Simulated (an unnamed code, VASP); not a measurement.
Te2Mo: VASP beside the unnamed code

```
Te Mo
1.0
     3.50388    0.00000    0.00000
    -1.75194    3.03445    0.00000
     0.00000    0.00000   24.76772
Te Mo
4 2
Direct
  0.33333 0.66667 0.18169
  0.33333 0.66667 0.32841
  0.33333 0.66667 0.46568
  0.33333 0.66667 0.61240
  0.66667 0.33333 0.25505
  0.00000 0.00000 0.53904
```

Alike in both runs: task single point; functional PBE; dispersion D3(BJ); k mesh 9 × 9 × 1; occupations gaussian, width 0.05 eV; no spin polarisation.

```csv
,VASP,unnamed code
version,VASP 6.6.1,unnamed code
potentials or method,"VASP PAW PBE potentials, release 64 (Te, Mo_sv)","scalar-relativistic, plane waves, PAW"
plane-wave cutoff (eV),520,420
valence electrons in the cell,52,92
```

The unnamed code gave:

| Property | Result |
| --- | --- |
| gap on the k mesh at the Fermi level (eV) | 0.93 |
| least direct gap on the mesh (eV) | 1.19 |
| rms of the force components (eV/Å) | 0.178 |

Task: Estimate VASP's values.

Result: gap on the k mesh at the Fermi level (eV): 0.92; least direct gap on the mesh (eV): 1.19; rms of the force components (eV/Å): 0.173.

VASP's potentials hold 52 valence electrons a cell and the unnamed code's 92, so a difference there can come from the potentials and not from the codes.

Spin-orbit coupling is off throughout.

Run times:

|  | VASP | unnamed code |
| --- | --- | --- |
| wall time | not given | 20 s |
| run on | 1 core | 2 threads |
| processor | Intel Xeon Platinum 8259CL (Skylake/Cascade Lake) | Arm Neoverse N1 |
| launch command | `mpirun -np 1 vasp_std > vasp.out` | `dft run input.yaml --threads 2 --pin off --max-ram 6144MiB --backend cpu --events-out ev --progress --plain --runs-dir out` |

Each time is that of a single run on a host shared with other jobs, which can slow it. A time includes anything else that the run computed. The unnamed code was a development build.
